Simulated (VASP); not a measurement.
Write the native input for VASP 6.6.1 that does the following.

- Task: single point
- Functional: PBEsol
- Potentials or basis: VASP PAW PBE potentials, release 64 (Te, Pt)
- Cutoff: 520 eV
- k mesh: 12 × 12 × 12
- Occupations: gaussian, width 0.1 eV
- Spin: no spin polarisation
- Dipole correction: no
- Further INCAR settings: ALGO = Normal; EDIFF = 1e-06; NBANDS = 24

The structure of TePt lies in POSCAR:

```
TePt
1.0
    1.9903738467      1.1491428761      6.7517473467
   -1.9903738467      1.1491428761      6.7517473467
    0.0000000000     -2.2982857523      6.7517473467
Te Pt
2 2
Direct
    0.5964650578      0.5964650578      0.5964650578
    0.4035349422      0.4035349422      0.4035349422
    0.8691837631      0.8691837631      0.8691837631
    0.1308162369      0.1308162369      0.1308162369
```

These files were run (other wordings do the same):

INCAR

```
  PREC = Accurate
  ENCUT = 520
  EDIFF = 1E-6
  ISMEAR = 0
  SIGMA = 0.1
  LREAL = F
  LASPH = T
  NELM = 80
  ALGO = Normal
  ISIF = 2
  LWAVE = F
  LCHARG = F
  GGA = PS
  NBANDS = 24
```

KPOINTS

```
regular mesh
0
Gamma
  12 12 12
```

Potentials or basis: VASP PAW PBE potentials, release 64 (Te, Pt).

The run is started by

```bash
$ cat potpaw_PBE.64/Te/POTCAR potpaw_PBE.64/Pt/POTCAR > POTCAR
$ mpirun -np 1 vasp_std > vasp.out
```

Results of the run:

```yaml
Pressure: -1.8 GPa
Largest_force: 0.006 eV/Å
Band_gap_on_the_k_mesh: zero (bands 16 and 17 overlap by 2.52 eV)
```

Caveat: the PAW data sets were made with another functional, which shifts forces and pressure a little; spin-orbit coupling is left out, which moves the levels of the heavy elements.

Run time: 35 min on 1 thread of Intel Xeon 8259CL, on a shared host, peak memory 0.66 GiB.
